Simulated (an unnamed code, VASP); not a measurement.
SiO2 in VASP and in the unnamed code

File INCAR:

```
  PREC = Accurate
  ENCUT = 520
  EDIFF = 1E-6
  ISMEAR = 0
  SIGMA = 0.05
  LREAL = False
  LASPH = True
  NELM = 80
  ALGO = Normal
  ISIF = 2
  LWAVE = False
  LCHARG = False
  NBANDS = 25
```

The input KPOINTS:

```
regular mesh
0
Gamma
  6 6 10
```

File POSCAR:

```
SiO2
1.0
    3.9219278326      0.0000000000      0.0000000000
    0.0000000000      3.9219278326      0.0000000000
    0.0000000000      0.0000000000      2.6049444664
Si O
2 4
Direct
    0.5000000000      0.5000000000      0.5000000000
    0.0000000000      0.0000000000      0.0000000000
    0.6944252994      0.6944252994      0.0000000000
    0.1944252994      0.8055747006      0.5000000000
    0.3055747006      0.3055747006      0.0000000000
    0.8055747006      0.1944252994      0.5000000000
```

Input for the unnamed code:

```yaml
crystal:
  lattice:
    - [3.9219278326, 0.0, 0.0]
    - [0.0, 3.9219278326, 0.0]
    - [0.0, 0.0, 2.6049444664]
  atoms:
    - { symbol: Si, position: [0.5, 0.5, 0.5] }
    - { symbol: Si, position: [0.0, 0.0, 0.0] }
    - { symbol: O, position: [0.6944252994, 0.6944252994, 0.0] }
    - { symbol: O, position: [0.1944252994, 0.8055747006, 0.5] }
    - { symbol: O, position: [0.3055747006, 0.3055747006, 0.0] }
    - { symbol: O, position: [0.8055747006, 0.1944252994, 0.5] }
basis:
  ecutwfc: 520.0
kpoints:
  mp_grid: { grid: [6, 6, 10] }
hamiltonian:
  xc: lda
  pseudopotentials: { kind: paw, paw: { folder: soft_1 } }
scf:
  occupations: { method: gaussian, width: 0.05 }
output:
  forces: true
  stress: true
  eigenvalues: true
```

Alike in both runs: task single point; functional LDA; k mesh 6 × 6 × 10; occupations gaussian, width 0.05 eV; no spin polarisation.

|  | VASP | unnamed code |
| --- | --- | --- |
| version | VASP 6.6.1 | unnamed code |
| potentials or method | VASP PAW LDA potentials, release 64 (Si, O), cutoff 520 eV | scalar-relativistic, plane waves, PAW |
| valence electrons in the cell | 32 | 32 |

The unnamed code gave:

- gap on the k mesh at the Fermi level (eV): 6.35
- least direct gap on the mesh (eV): 6.35
- rms of the force components (eV/Å): 0.469

Question: Which values does VASP return?

Answer: gap on the k mesh at the Fermi level (eV): 6.29; least direct gap on the mesh (eV): 6.29; rms of the force components (eV/Å): 0.481.

LDA's correlation is that of Perdew and Zunger in VASP and of Perdew and Wang (1992) in the unnamed code. Atom by atom the forces differ by 0.012 eV/Å (rms over components).

How long it took:

|  | VASP | unnamed code |
| --- | --- | --- |
| wall time | not given | 4.3 s |
| run on | 1 core | 2 threads |
| processor | Intel Xeon Platinum 8375C (Ice Lake) | Arm Neoverse N1 |
| launch command | `mpirun -np 1 vasp_std > vasp.out` | `dft run input.yaml --threads 2 --pin off --max-ram 4096MiB --backend cpu --events-out ev --progress --plain --runs-dir out` |

Each run was timed once on a host shared with other jobs, which can slow it. A time includes anything else that the run computed. The unnamed code was a development build.
